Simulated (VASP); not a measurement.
Set up this calculation in VASP 6.6.1, as the native input.

| Item | Value |
| --- | --- |
| Task | molecular dynamics |
| Functional | PBEsol |
| Potentials or basis | VASP PAW PBE potentials, release 64 (Cs_sv, Br) |
| Cutoff | 520 eV |
| k mesh | 1 × 1 × 1 |
| Occupations | fermi-dirac, width 0.02 eV |
| Spin | no spin polarisation |
| Dipole correction | no |
| Further INCAR settings | LREAL = Auto; ALGO = Normal; EDIFF = 1e-05; ISYM = 0; IBRION = 0; POTIM = 1.5; NSW = 40 |

The structure of CsBr lies in POSCAR:

```
CsBr
1.0
    8.5720000000      0.0000000000      0.0000000000
    0.0000000000     -8.5720000000      0.0000000000
    0.0000000000      0.0000000000     -8.5720000000
Cs Br
8 8
Direct
    0.0000000000      0.5000000000      0.5000000000
    0.0000000000      0.5000000000      0.0000000000
    0.0000000000      0.0000000000      0.5000000000
    0.0000000000      0.0000000000      0.0000000000
    0.5000000000      0.5000000000      0.5000000000
    0.5000000000      0.5000000000      0.0000000000
    0.5000000000      0.0000000000      0.5000000000
    0.5000000000      0.0000000000      0.0000000000
    0.2500000000      0.2500000000      0.2500000000
    0.2500000000      0.2500000000      0.7500000000
    0.2500000000      0.7500000000      0.2500000000
    0.2500000000      0.7500000000      0.7500000000
    0.7500000000      0.2500000000      0.2500000000
    0.7500000000      0.2500000000      0.7500000000
    0.7500000000      0.7500000000      0.2500000000
    0.7500000000      0.7500000000      0.7500000000
```

This cell differs from its parent crystal: dynamics (nve) at 200 K, volume x 1.0, from the last frame before.

The input as run:

INCAR

```
SYSTEM = CsBr
PREC = Accurate
ENCUT = 520
EDIFF = 1E-5
ISMEAR = -1
SIGMA = 0.02
LREAL = Auto
LASPH = .True.
NELM = 80
ALGO = Normal
ISIF = 2
LWAVE = .False.
LCHARG = .True.
GGA = PS
IBRION = 0
NSW = 40
POTIM = 1.5
TEBEG = 200.0
TEEND = 200.0
ISYM = 0
NELMIN = 4
RANDOM_SEED = 8843 0 0
MDALGO = 1
ANDERSEN_PROB = 0.0
```

KPOINTS

```
Automatic mesh
0
Gamma
  1 1 1
  0 0 0
```

Potentials or basis: VASP PAW PBE potentials, release 64 (Cs_sv, Br).

The run is started by

```bash
$ cat potpaw_PBE.64/Cs_sv/POTCAR potpaw_PBE.64/Br/POTCAR > POTCAR
$ mpirun -np 1 vasp_gam > vasp.out
```

Run time: 26 min on 1 thread of Intel Xeon 8259CL (shared host), peak memory 0.67 GiB.
